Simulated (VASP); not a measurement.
# Si (Fd-3m) in VASP: further runs

Runs on Si. Level: PBE. Tasks: single point, relaxation of cell and atoms.

Program: VASP 6.6.1. These are calculated values, not measurements. Logs are shortened: lines on timing, memory, paths and dates and some standing lists are left out, and cuts for length are marked.

### 1 The cell of the first run

It takes space group Fd-3m (No. 227, cubic). Conventional cell: a = 5.091 Å, b = 5.091 Å, c = 5.091 Å, α = 90.00°, β = 90.00°, γ = 90.00°. Si (site symmetry -43m) has 4 Si at 2.20 Å within 2.9 Å.

### 2 Single point, PBE

INCAR

```
PREC = Accurate
ENCUT = 520
EDIFF = 1E-6
ISMEAR = 1
SIGMA = 0.0278
LREAL = F
LASPH = T
NELM = 100
ALGO = Normal
ISIF = 2
LWAVE = F
LCHARG = T
GGA = PE
LELF = T
LVHAR = T
NBANDS = 11
```

KPOINTS

```
regular mesh
0
Gamma
  15 15 15
```

POSCAR

```
Si
1.0
    0.0000000000      2.5454754204      2.5454754204
    2.5454754204      0.0000000000      2.5454754204
    2.5454754204      2.5454754204      0.0000000000
Si
2
Direct
    0.0000000000      0.0000000000      0.0000000000
    0.2500000000      0.2500000000      0.2500000000
```

Potentials or basis: VASP PAW PBE potentials, release 64 (Si).

Command:

```bash
$ cat potpaw_PBE.64/Si/POTCAR > POTCAR
$ mpirun -np 1 vasp_std > vasp.out
```

OUTCAR:

```text
PREC = Accurate
   ENCUT = 520
   EDIFF = 1E-6
   ISMEAR = 1
   LREAL = F
   LASPH = T
   NELM = 100
   ISIF = 2
   GGA = PE

 ion  position               nearest neighbor table
   1  0.000  0.000  0.000-   2 2.20   2 2.20   2 2.20   2 2.20
   2  0.250  0.250  0.250-   1 2.20   1 2.20   1 2.20   1 2.20

  LATTYP: Found a face centered cubic cell.
 ALAT       =     5.0909508408

  Lattice vectors:

 A1 = (   0.0000000000,   2.5454754204,   2.5454754204)
 A2 = (   2.5454754204,   0.0000000000,   2.5454754204)
 A3 = (   2.5454754204,   2.5454754204,   0.0000000000)

Analysis of symmetry for initial positions (statically):
=====================================================================
 Subroutine PRICEL returns:
 Original cell was already a primitive cell.

 Routine SETGRP: Setting up the symmetry group for a
 face centered cubic supercell.

 Subroutine GETGRP returns: Found 48 space group operations
 (whereof 24 operations were pure point group operations)
 out of a pool of 48 trial point group operations.

The static configuration has the point symmetry T_d .
 The point group associated with its full space group is O_h .

Analysis of symmetry for dynamics (positions and initial velocities):
=====================================================================
 Subroutine PRICEL returns:
 Original cell was already a primitive cell.

 Routine SETGRP: Setting up the symmetry group for a
 face centered cubic supercell.

 Subroutine GETGRP returns: Found 48 space group operations
 (whereof 24 operations were pure point group operations)
 out of a pool of 48 trial point group operations.

The dynamic configuration has the point symmetry T_d .
 The point group associated with its full space group is O_h .

 Subroutine INISYM returns: Found 48 space group operations
 (whereof 24 operations are pure point group operations),
 and found     1 'primitive' translations

----------------------------------------------------------------------------------------

                                     Primitive cell

  volume of cell :      32.9865

  direct lattice vectors                    reciprocal lattice vectors
     0.000000000  2.545475420  2.545475420    -0.196426961  0.196426961  0.196426961
     2.545475420  0.000000000  2.545475420     0.196426961 -0.196426961  0.196426961
     2.545475420  2.545475420  0.000000000     0.196426961  0.196426961 -0.196426961

  length of vectors
     3.599845862  3.599845862  3.599845862     0.340221476  0.340221476  0.340221476

  position of ions in fractional coordinates (direct lattice)
     0.000000000  0.000000000  0.000000000
     0.250000000  0.250000000  0.250000000

  ion indices of the primitive-cell ions
   primitive index   ion index
                 1           1
                 2           2

----------------------------------------------------------------------------------------

 KPOINTS: regular mesh

Automatic generation of k-mesh.
 Grid dimensions read from file:
 generate k-points for:   15   15   15

 Generating k-lattice:

  Cartesian coordinates                     Fractional coordinates (reciprocal lattice)
    -0.013095131  0.013095131  0.013095131     0.066666667  0.000000000  0.000000000
     0.013095131 -0.013095131  0.013095131     0.000000000  0.066666667  0.000000000
     0.013095131  0.013095131 -0.013095131     0.000000000  0.000000000  0.066666667

  Length of vectors
     0.022681432  0.022681432  0.022681432

  Shift w.r.t. Gamma in fractional coordinates (k-lattice)
     0.000000000  0.000000000  0.000000000

 Subroutine IBZKPT returns following result:
 ===========================================

 Found    120 irreducible k-points:

 Following reciprocal coordinates:
            Coordinates               Weight
  0.000000  0.000000  0.000000      1.000000
  0.066667  0.000000  0.000000      8.000000
  0.133333  0.000000  0.000000      8.000000
  0.200000  0.000000  0.000000      8.000000
  0.266667  0.000000  0.000000      8.000000
  0.333333  0.000000  0.000000      8.000000
[... 16 lines left out ...]
  0.133333  0.133333  0.000000      6.000000
  0.200000  0.133333  0.000000     24.000000
 [... further k-points ...]
   k-points           NKPTS =    120   k-points in BZ     NKDIM =    120   number of bands    NBANDS=     11
   number of dos      NEDOS =    301   number of ions     NIONS =      2
   total plane-waves  NPLWV =  21952
   dimension x,y,z NGX =    28 NGY =   28 NGZ =   28
   dimension x,y,z NGXF=    56 NGYF=   56 NGZF=   56
   ions per type =               2
   NGX,Y,Z   is equivalent  to a cutoff of  12.93, 12.93, 12.93 a.u.
   NGXF,Y,Z  is equivalent  to a cutoff of  25.86, 25.86, 25.86 a.u.
 SYSTEM =  unknown system
   PREC   = accura    normal or accurate (medium, high low for compatibility)
   ISTART =      0    job   : 0-new  1-cont  2-samecut
   ICHARG =      2    charge: 1-file 2-atom 10-const
   ISPIN  =      1    spin polarized calculation?
   LNONCOLLINEAR =      F non collinear calculations
   LSORBIT =      F    spin-orbit coupling
   LASPH  =      T    aspherical Exc in radial PAW
   ENCUT  =  520.0 eV  38.22 Ry    6.18 a.u.   6.69  6.69  6.69*2*pi/ulx,y,z
   NELM   =    100;   NELMIN=  2; NELMDL= -5     # of ELM steps
   EDIFF  = 0.1E-05   stopping-criterion for ELM
   LREAL  =      F    real-space projection
   EDIFFG = 0.1E-04   stopping-criterion for IOM
   NSW    =      0    number of steps for IOM
   IBRION =     -1    ionic relax: 0-MD 1-quasi-New 2-CG
   NFREE  =      0    steps in history (QN), initial steepest desc. (CG)
   ISIF   =      2    stress and relaxation
   ISYM   =      2    0-nonsym 1-usesym 2-fastsym
   POTIM  = 0.5000    time-step for ionic-motion
   TEBEG  =    0.0;   TEEND  =   0.0 temperature during run
   PSTRESS=    0.0 pullay stress
   NELECT =       8.0000    total number of electrons
   NUPDOWN=      -1.0000    fix difference up-down
   EMIN   =  10.00;   EMAX   =-10.00  energy-range for DOS
   EFERMI =   0.00;   METHOD = LEGACY
   ISMEAR =     1;   SIGMA  =   0.03  broadening in eV -4-tet -1-fermi 0-gaus
   EFERMI_NEDOS =   21; number of points for ismear=-14 and -15
   IALGO  =     38    algorithm
   IMIX   =      4    mixing-type and parameters
     AMIX     =   0.40;   BMIX     =  1.00
     AMIX_MAG =   1.60;   BMIX_MAG =  1.00
  volume/ion in A,a.u.               =      16.49       111.30
  Fermi-wavevector in a.u.,A,eV,Ry     =   1.020922  1.929263 14.181105  1.042282
  Thomas-Fermi vector in A             =   2.154518
   LORBIT       =      0    0 simple, 1 ext, 2 COOP (PROOUT), +10 PAW based schemes
   GGA     = PE    functional components
   LHFCALC =     F    Hartree Fock is set to
   AEXX    =    0.0000 exact exchange contribution
   IVDW    =     0    specifies the selected vdW correction
   LEPSILON=     F    determine dielectric tensor
   LRPA    =     F    only Hartree local field effects (RPA)
 non-spin polarized calculation
 Methfessel and Paxton  Order N= 1 SIGMA  =   0.03
  energy-cutoff  :      520.00
  volume of cell :       32.99
 maximum number of plane-waves:       905
   NGX = 13   NGY = 13   NGZ = 13

 number of electron       8.0000001 magnetization

 Free energy of the ion-electron system (eV)
  ---------------------------------------------------
  ext. energy  EPLUGINS =         0.00000000
  ---------------------------------------------------
  free energy    TOTEN  =       -10.23635849 eV

  energy without entropy =      -10.23635993  energy(sigma->0) =      -10.23635897

 E-fermi :   7.9931     XC(G=0): -10.1871

 val. band max:        7.9697463152   @ k =   0.0000   0.0000   0.0000
 cond. band min:       8.1407925480   @ k =   0.4667   0.4667   0.0000
 fundamental gap:      0.1710462328
 Fermi energy:         7.9931442012

 k-point     1 :       0.0000    0.0000    0.0000
  band No.  band energies     occupation
      1      -5.4391      2.00000
      2       7.9697      1.99990
      3       7.9697      1.99990
      4       7.9697      1.99990
      5      10.5891      0.00000
      6      10.5891      0.00000
      7      10.5891      0.00000
      8      13.7134      0.00000
      9      15.7544      0.00000
     10      15.7544      0.00000
     11      16.7628      0.00000

 k-point     2 :       0.0667    0.0000    0.0000
  band No.  band energies     occupation
      1      -5.3705      2.00000
      2       7.3464      2.00000
      3       7.8523      2.00000
      4       7.8523      2.00000
      5      10.7614      0.00000
      6      10.7614      0.00000
      7      10.7798      0.00000
      8      14.0199      0.00000
      9      15.5370      0.00000
     10      15.5370      0.00000
     11      17.0528      0.00000

 k-point     3 :       0.1333    0.0000    0.0000
  band No.  band energies     occupation
      1      -5.1657      2.00000
      2       6.0729      2.00000
      3       7.5836      2.00000
      4       7.5836      2.00000
      5      10.8797      0.00000
      6      11.1525      0.00000
      7      11.1525      0.00000
      8      14.8491      0.00000
      9      15.1452      0.00000
     10      15.1452      0.00000
     11      17.7267      0.00000
[... 267 lines left out ...]
 k-point    23 :       0.1333    0.1333    0.0000
  band No.  band energies     occupation
      1      -5.0739      2.00000
      2       6.6362      2.00000
      3       6.8763      2.00000
      4       6.8763      2.00000
      5       9.8636      0.00000
      6      12.1212      0.00000
      7      12.1212      0.00000
      8      13.3073      0.00000
      9      15.5974      0.00000
     10      16.1479      0.00000
     11      18.1666      0.00000

 k-point    24 :       0.2000    0.1333    0.0000
  band No.  band energies     occupation
      1      -4.8249      2.00000
      2       5.5441      2.00000
      3       6.5314      2.00000
      4       6.7327      2.00000
      5       9.8315      0.00000
      6      12.4722      0.00000
      7      12.6626      0.00000
      8      12.7365      0.00000
      9      16.2512      0.00000
     10      16.4495      0.00000
     11      18.8687      0.00000

 [... further k-points ...]

------------------------ aborting loop because EDIFF is reached ----------------------------------------

  FORCE on cell =-STRESS in cart. coord.  units (eV):
  Direction    XX          YY          ZZ          XY          YZ          ZX
  --------------------------------------------------------------------------------------
  -------------------------------------------------------------------------------------
  Total        6.1489217      6.1489217      6.1489217     -0.0000000      0.0000000     -0.0000000
  in kB      298.6570897    298.6570897    298.6570897     -0.0000000      0.0000000     -0.0000000
  external PRESSURE =     298.6570897 kB  Pullay stress =       0.0000000 kB

 VOLUME and BASIS-vectors are now :
 -----------------------------------------------------------------------------
  energy-cutoff  :      520.00
  volume of cell :       32.99
      direct lattice vectors                 reciprocal lattice vectors
     0.000000000  2.545475420  2.545475420    -0.196426961  0.196426961  0.196426961
     2.545475420  0.000000000  2.545475420     0.196426961 -0.196426961  0.196426961
     2.545475420  2.545475420  0.000000000     0.196426961  0.196426961 -0.196426961

 POSITION                                       TOTAL-FORCE (eV/Angst)
 -----------------------------------------------------------------------------------
      0.00000      0.00000      0.00000        -0.000000     -0.000000     -0.000000
      1.27274      1.27274      1.27274         0.000000      0.000000      0.000000
 -----------------------------------------------------------------------------------
    total drift:                                0.000000      0.000000     -0.000000

  FREE ENERGIE OF THE ION-ELECTRON SYSTEM (eV)
  ---------------------------------------------------
  free  energy   TOTEN  =       -10.2363584885 eV

  energy  without entropy=      -10.2363599279  energy(sigma->0) =      -10.23635897
```

It took 28 s on 1 thread of AMD EPYC 7R13 (Zen 3), shared host; peak memory 0.14 GiB.

What came out:

| Property | Result |
| --- | --- |
| Free energy | -10.2364 eV |
| Pressure | 29.9 GPa |
| Band gap on the k mesh | 0.17 eV (least direct gap 2.62 eV) |

Levels at points of the mesh, in eV from the valence-band top:
| k point | band 1 | band 2 | band 3 | band 4 | band 5 | band 6 | band 7 | band 8 |
| --- | --- | --- | --- | --- | --- | --- | --- | --- |
| (0.00, 0.00, 0.00) | -13.41 | 0.00 | 0.00 | 0.00 | 2.62 | 2.62 | 2.62 | 5.74 |

Caveat: the cell stands under pressure; an odd mesh through Γ misses points on the zone boundary, where band edges can lie.

(Part 1 of 3 ends here.)
